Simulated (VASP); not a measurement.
# AsSe2 (P6_3/mmc) in VASP: single point with PBE

Aim: the single point of AsSe2 with PBE.

Everything below comes from runs of VASP 6.6.1. Logs are shortened: lines on timing, memory, paths and dates and some standing lists are left out, and cuts for length are marked.

### Step 1. The cell of the first run

Symmetry: P6_3/mmc, No. 194, hexagonal system. Conventional cell: a = 3.478 Å, b = 3.478 Å, c = 14.402 Å, α = 90.00°, β = 90.00°, γ = 120.00°. As (site symmetry -6m2) has 6 Se at 2.69 Å and 6 As at 3.48 Å within 3.6 Å. Se (site symmetry 3m) has 3 As at 2.69 Å and 7 Se at 3.48 to 3.59 Å within 3.6 Å.

### Step 2. Single point, PBE

File INCAR:

```
PREC     = Accurate       # precision mode
ENCUT    = 500            # plane-wave cutoff, eV
EDIFF    = 1E-6           # SCF threshold, eV
ISMEAR   = 0              # smearing method
SIGMA    = 0.2            # smearing width, eV
LREAL    = False          # projectors in reciprocal space
LASPH    = True           # aspherical terms in the spheres
NELM     = 120            # most SCF steps
ALGO     = Normal         # electronic algorithm
ISIF     = 2              # what is computed and relaxed
LWAVE    = False          # write WAVECAR
LCHARG   = False          # write CHGCAR
GGA      = PE             # functional
NBANDS   = 46             # bands
GGA_COMPAT= False
```

File KPOINTS:

```
regular mesh
0
Gamma
  6 6 1
```

File POSCAR:

```
AsSe2
1.0
    3.4779293870      0.0000000000      0.0000000000
   -1.7389646935      3.0119752017      0.0000000000
    0.0000000000      0.0000000000     28.8044372481
As Se
4 8
Direct
    0.3333333333      0.6666666667      0.1250000000
    0.3333333333      0.6666666667      0.6250000000
    0.6666666667      0.3333333333      0.3750000000
    0.6666666667      0.3333333333      0.8750000000
    0.3333333333      0.6666666667      0.4372656671
    0.3333333333      0.6666666667      0.9372656671
    0.6666666667      0.3333333333      0.0627343329
    0.6666666667      0.3333333333      0.5627343329
    0.6666666667      0.3333333333      0.1872656671
    0.6666666667      0.3333333333      0.6872656671
    0.3333333333      0.6666666667      0.3127343329
    0.3333333333      0.6666666667      0.8127343329
```

Potentials or basis: VASP PAW PBE potentials, release 64 (As, Se).

Launch:

```sh
> cat potpaw_PBE.64/As/POTCAR potpaw_PBE.64/Se/POTCAR > POTCAR
> mpirun -np 1 vasp_std > vasp.out
```

OUTCAR:

```text
PREC = Accurate
   ENCUT = 500
   EDIFF = 1E-6
   ISMEAR = 0
   LREAL = False
   LASPH = True
   NELM = 120
   ISIF = 2
   GGA = PE

 ion  position               nearest neighbor table
   1  0.333  0.667  0.125-   7 2.69   9 2.69   7 2.69   9 2.69   7 2.69   9 2.69
   2  0.333  0.667  0.625-   8 2.69  10 2.69   8 2.69  10 2.69   8 2.69  10 2.69
   3  0.667  0.333  0.375-   5 2.69  11 2.69   5 2.69  11 2.69   5 2.69  11 2.69
   4  0.667  0.333  0.875-   6 2.69  12 2.69   6 2.69  12 2.69   6 2.69  12 2.69
   5  0.333  0.667  0.437-   3 2.69   3 2.69   3 2.69
   6  0.333  0.667  0.937-   4 2.69   4 2.69   4 2.69
   7  0.667  0.333  0.063-   1 2.69   1 2.69   1 2.69
   8  0.667  0.333  0.563-   2 2.69   2 2.69   2 2.69
   9  0.667  0.333  0.187-   1 2.69   1 2.69   1 2.69
  10  0.667  0.333  0.687-   2 2.69   2 2.69   2 2.69
  11  0.333  0.667  0.313-   3 2.69   3 2.69   3 2.69
  12  0.333  0.667  0.813-   4 2.69   4 2.69   4 2.69

  LATTYP: Found a hexagonal cell.
 ALAT       =     3.4779293870
 C/A-ratio  =     8.2820649999

  Lattice vectors:

 A1 = (   3.4779293870,   0.0000000000,   0.0000000000)
 A2 = (  -1.7389646935,   3.0119752017,   0.0000000000)
 A3 = (   0.0000000000,   0.0000000000,  28.8044372481)

Analysis of symmetry for initial positions (statically):
=====================================================================
 Subroutine PRICEL returns following result:

  LATTYP: Found a hexagonal cell.
 ALAT       =     3.4779293870
 C/A-ratio  =     4.1410324999

  Lattice vectors:

 A1 = (   3.4779293870,   0.0000000000,   0.0000000000)
 A2 = (  -1.7389646935,   3.0119752017,   0.0000000000)
 A3 = (   0.0000000000,   0.0000000000,  14.4022186241)

   2 primitive cells build up your supercell.

 Routine SETGRP: Setting up the symmetry group for a
 hexagonal supercell.

 Subroutine GETGRP returns: Found 24 space group operations
 (whereof 12 operations were pure point group operations)
 out of a pool of 24 trial point group operations.

The static configuration has the point symmetry D_3d.
 The point group associated with its full space group is D_6h.

Analysis of symmetry for dynamics (positions and initial velocities):
=====================================================================
 Subroutine PRICEL returns following result:

  LATTYP: Found a hexagonal cell.
 ALAT       =     3.4779293870
 C/A-ratio  =     4.1410324999

  Lattice vectors:

 A1 = (   3.4779293870,   0.0000000000,   0.0000000000)
 A2 = (  -1.7389646935,   3.0119752017,   0.0000000000)
 A3 = (   0.0000000000,   0.0000000000,  14.4022186241)

   2 primitive cells build up your supercell.

 Routine SETGRP: Setting up the symmetry group for a
 hexagonal supercell.

 Subroutine GETGRP returns: Found 24 space group operations
 (whereof 12 operations were pure point group operations)
 out of a pool of 24 trial point group operations.

The dynamic configuration has the point symmetry D_3d.
 The point group associated with its full space group is D_6h.

 Subroutine INISYM returns: Found 24 space group operations
 (whereof 12 operations are pure point group operations),
 and found     2 'primitive' translations

----------------------------------------------------------------------------------------

                                     Primitive cell

  volume of cell :     150.8695

  direct lattice vectors                    reciprocal lattice vectors
     3.477929387  0.000000000  0.000000000     0.287527402  0.166004023  0.000000000
    -1.738964694  3.011975202  0.000000000     0.000000000  0.332008046  0.000000000
     0.000000000  0.000000000 14.402218624     0.000000000  0.000000000  0.069433747

  length of vectors
     3.477929387  3.477929387 14.402218624     0.332008046  0.332008046  0.069433747

  position of ions in fractional coordinates (direct lattice)
     0.333333333  0.666666667  0.250000000
     0.666666667  0.333333333  0.750000000
     0.333333333  0.666666667  0.874531334
     0.666666667  0.333333333  0.125468666
     0.666666667  0.333333333  0.374531334
     0.333333333  0.666666667  0.625468666

  ion indices of the primitive-cell ions
   primitive index   ion index
                 1           1
                 2           3
                 3           6
                 4           7
                 5           9
                 6          11

----------------------------------------------------------------------------------------

 KPOINTS: regular mesh

Automatic generation of k-mesh.
 Grid dimensions read from file:
 generate k-points for:    6    6    1

 Generating k-lattice:

  Cartesian coordinates                     Fractional coordinates (reciprocal lattice)
     0.047921234  0.027667337  0.000000000     0.166666667  0.000000000  0.000000000
     0.000000000  0.055334674  0.000000000     0.000000000  0.166666667  0.000000000
     0.000000000  0.000000000  0.034716873     0.000000000  0.000000000  1.000000000

  Length of vectors
     0.055334674  0.055334674  0.034716873

  Shift w.r.t. Gamma in fractional coordinates (k-lattice)
     0.000000000  0.000000000  0.000000000

 Subroutine IBZKPT returns following result:
 ===========================================

 Found      7 irreducible k-points:

 Following reciprocal coordinates:
            Coordinates               Weight
  0.000000  0.000000  0.000000      1.000000
  0.166667  0.000000  0.000000      6.000000
  0.333333 -0.000000  0.000000      6.000000
  0.500000  0.000000  0.000000      3.000000
  0.166667  0.166667  0.000000      6.000000
  0.333333  0.166667  0.000000     12.000000
  0.333333  0.333333  0.000000      2.000000
   k-points           NKPTS =      7   k-points in BZ     NKDIM =      7   number of bands    NBANDS=     46
   number of dos      NEDOS =    301   number of ions     NIONS =     12
   total plane-waves  NPLWV = 164640
   dimension x,y,z NGX =    28 NGY =   28 NGZ =  210
   dimension x,y,z NGXF=    56 NGYF=   56 NGZF=  420
   ions per type =               4   8
   NGX,Y,Z   is equivalent  to a cutoff of  13.38, 13.38, 12.12 a.u.
   NGXF,Y,Z  is equivalent  to a cutoff of  26.77, 26.77, 24.24 a.u.
 SYSTEM =  unknown system
   PREC   = accura    normal or accurate (medium, high low for compatibility)
   ISTART =      0    job   : 0-new  1-cont  2-samecut
   ICHARG =      2    charge: 1-file 2-atom 10-const
   ISPIN  =      1    spin polarized calculation?
   LNONCOLLINEAR =      F non collinear calculations
   LSORBIT =      F    spin-orbit coupling
   LASPH  =      T    aspherical Exc in radial PAW
   ENCUT  =  500.0 eV  36.75 Ry    6.06 a.u.   6.34  6.34 52.52*2*pi/ulx,y,z
   NELM   =    120;   NELMIN=  2; NELMDL= -5     # of ELM steps
   EDIFF  = 0.1E-05   stopping-criterion for ELM
   LREAL  =      F    real-space projection
   EDIFFG = 0.1E-04   stopping-criterion for IOM
   NSW    =      0    number of steps for IOM
   IBRION =     -1    ionic relax: 0-MD 1-quasi-New 2-CG
   NFREE  =      0    steps in history (QN), initial steepest desc. (CG)
   ISIF   =      2    stress and relaxation
   ISYM   =      2    0-nonsym 1-usesym 2-fastsym
   POTIM  = 0.5000    time-step for ionic-motion
   TEBEG  =    0.0;   TEEND  =   0.0 temperature during run
   PSTRESS=    0.0 pullay stress
   NELECT =      68.0000    total number of electrons
   NUPDOWN=      -1.0000    fix difference up-down
   EMIN   =  10.00;   EMAX   =-10.00  energy-range for DOS
   EFERMI =   0.00;   METHOD = LEGACY
   ISMEAR =     0;   SIGMA  =   0.20  broadening in eV -4-tet -1-fermi 0-gaus
   EFERMI_NEDOS =   21; number of points for ismear=-14 and -15
   IALGO  =     38    algorithm
   IMIX   =      4    mixing-type and parameters
     AMIX     =   0.40;   BMIX     =  1.00
     AMIX_MAG =   1.60;   BMIX_MAG =  1.00
  volume/ion in A,a.u.               =      25.14       169.69
  Fermi-wavevector in a.u.,A,eV,Ry     =   0.996248  1.882635 13.503908  0.992509
  Thomas-Fermi vector in A             =   2.128323
   LORBIT       =      0    0 simple, 1 ext, 2 COOP (PROOUT), +10 PAW based schemes
   GGA     = PE    functional components
   LHFCALC =     F    Hartree Fock is set to
   AEXX    =    0.0000 exact exchange contribution
   IVDW    =     0    specifies the selected vdW correction
   LEPSILON=     F    determine dielectric tensor
   LRPA    =     F    only Hartree local field effects (RPA)
 non-spin polarized calculation
 Gauss-broadening in eV      SIGMA  =   0.20
  energy-cutoff  :      500.00
  volume of cell :      301.74
 maximum number of plane-waves:      7695
 NGX is ok and might be reduce to    28

 number of electron      67.9999996 magnetization

 Free energy of the ion-electron system (eV)
  ---------------------------------------------------
  ext. energy  EPLUGINS =         0.00000000
  ---------------------------------------------------
  free energy    TOTEN  =       -44.53047502 eV

  energy without entropy =      -44.43831348  energy(sigma->0) =      -44.48439425

 E-fermi :   3.2441     XC(G=0):  -9.2156

 val. band max:        3.2173856675   @ k =   0.1667   0.1667   0.0000
 cond. band min:       3.3486635760   @ k =   0.1667   0.1667   0.0000
 fundamental gap:      0.1312779084
 Fermi energy:         3.2441487158

 k-point     1 :       0.0000    0.0000    0.0000
  band No.  band energies     occupation
      1     -11.9848      2.00000
      2     -11.9624      2.00000
      3     -11.9624      2.00000
      4     -11.9387      2.00000
      5     -10.2749      2.00000
      6     -10.2075      2.00000
[... 38 lines left out ...]
     45       6.0856      0.00000
     46       6.4992      0.00000

 k-point     2 :       0.1667    0.0000    0.0000
  band No.  band energies     occupation
      1     -11.6241      2.00000
      2     -11.6017      2.00000
      3     -11.6017      2.00000
      4     -11.5780      2.00000
      5      -9.9975      2.00000
      6      -9.9335      2.00000
[... 38 lines left out ...]
     45       7.0557      0.00000
     46       7.2054      0.00000

 k-point     3 :       0.3333   -0.0000    0.0000
  band No.  band energies     occupation
      1     -10.6367      2.00000
      2     -10.6152      2.00000
      3     -10.6152      2.00000
      4     -10.5925      2.00000
      5      -9.3203      2.00000
      6      -9.2705      2.00000
[... 38 lines left out ...]
     45       6.3592      0.00000
     46       6.4288      0.00000

 k-point     4 :       0.5000    0.0000    0.0000
  band No.  band energies     occupation
      1      -9.7738      2.00000
      2      -9.7571      2.00000
      3      -9.7571      2.00000
      4      -9.7395      2.00000
      5      -8.8727      2.00000
      6      -8.8460      2.00000
[... 38 lines left out ...]
     45       6.2045      0.00000
     46       6.3101      0.00000

 k-point     5 :       0.1667    0.1667    0.0000
  band No.  band energies     occupation
      1     -10.9418      2.00000
      2     -10.9198      2.00000
      3     -10.9198      2.00000
      4     -10.8966      2.00000
      5      -9.5129      2.00000
      6      -9.4576      2.00000
[... 38 lines left out ...]
     45       7.0723      0.00000
     46       7.1932      0.00000

 k-point     6 :       0.3333    0.1667    0.0000
  band No.  band energies     occupation
      1      -9.8521      2.00000
      2      -9.8339      2.00000
      3      -9.8339      2.00000
      4      -9.8147      2.00000
      5      -8.8938      2.00000
      6      -8.8626      2.00000
[... 38 lines left out ...]
     45       6.6733      0.00000
     46       6.6943      0.00000

 k-point     7 :       0.3333    0.3333    0.0000
  band No.  band energies     occupation
      1      -9.2474      2.00000
      2      -9.2474      2.00000
      3      -9.2474      2.00000
      4      -9.2474      2.00000
      5      -8.6399      2.00000
      6      -8.6399      2.00000
[... 38 lines left out ...]
     45       7.2515      0.00000
     46       7.2516      0.00000

------------------------ aborting loop because EDIFF is reached ----------------------------------------

  FORCE on cell =-STRESS in cart. coord.  units (eV):
  Direction    XX          YY          ZZ          XY          YZ          ZX
  --------------------------------------------------------------------------------------
  -------------------------------------------------------------------------------------
  Total        0.4545864      0.4545864     -1.8353784     -0.0000000      0.0000000      0.0000000
  in kB        2.4137678      2.4137678     -9.7455118     -0.0000000      0.0000000      0.0000000
  external PRESSURE =      -1.6393254 kB  Pullay stress =       0.0000000 kB

 VOLUME and BASIS-vectors are now :
 -----------------------------------------------------------------------------
  energy-cutoff  :      500.00
  volume of cell :      301.74
      direct lattice vectors                 reciprocal lattice vectors
     3.477929387  0.000000000  0.000000000     0.287527402  0.166004023  0.000000000
    -1.738964694  3.011975202  0.000000000     0.000000000  0.332008046  0.000000000
     0.000000000  0.000000000 28.804437248     0.000000000  0.000000000  0.034716873

 POSITION                                       TOTAL-FORCE (eV/Angst)
 -----------------------------------------------------------------------------------
     -0.00000      2.00798      3.60055         0.000000     -0.000000     -0.000000
     -0.00000      2.00798     18.00277        -0.000000     -0.000000     -0.000000
      1.73896      1.00399     10.80166        -0.000000      0.000000     -0.000000
      1.73896      1.00399     25.20388        -0.000000      0.000000     -0.000000
     -0.00000      2.00798     12.59519         0.000000     -0.000000     -0.127845
     -0.00000      2.00798     26.99741        -0.000000     -0.000000     -0.127845
      1.73896      1.00399      1.80703         0.000000      0.000000      0.127845
      1.73896      1.00399     16.20925        -0.000000      0.000000      0.127845
      1.73896      1.00399      5.39408         0.000000      0.000000     -0.127845
      1.73896      1.00399     19.79630         0.000000     -0.000000     -0.127845
     -0.00000      2.00798      9.00814        -0.000000     -0.000000      0.127845
     -0.00000      2.00798     23.41036        -0.000000     -0.000000      0.127845
 -----------------------------------------------------------------------------------
    total drift:                               -0.000000      0.000000      0.000000

  FREE ENERGIE OF THE ION-ELECTRON SYSTEM (eV)
  ---------------------------------------------------
  free  energy   TOTEN  =       -44.5304750241 eV

  energy  without entropy=      -44.4383134767  energy(sigma->0) =      -44.48439425
```

Run time: 1.9 min. Hardware: 1 thread of Intel Xeon (Emerald Rapids), shared host; peak memory 0.44 GiB.

What came out:

* Free energy: -44.5305 eV
* Pressure: -0.2 GPa
* Largest force: 0.128 eV/Å
* Band gap on the k mesh: zero (bands 34 and 35 overlap by 1.48 eV)

Forces in eV/Å, atoms in the order of the input:
```
As   0.000  0.000  0.000
As   0.000  0.000  0.000
As   0.000  0.000  0.000
As   0.000  0.000  0.000
Se   0.000  0.000 -0.128
Se   0.000  0.000 -0.128
Se   0.000  0.000  0.128
Se   0.000  0.000  0.128
Se   0.000  0.000 -0.128
Se   0.000  0.000 -0.128
Se   0.000  0.000  0.128
Se   0.000  0.000  0.128
```

Caveat: this functional lacks dispersion, which binds layers or chains, so the pressure and a relaxed spacing across them are unreliable.

The gap in the log of VASP goes by the Fermi energy; the results here count the filled bands.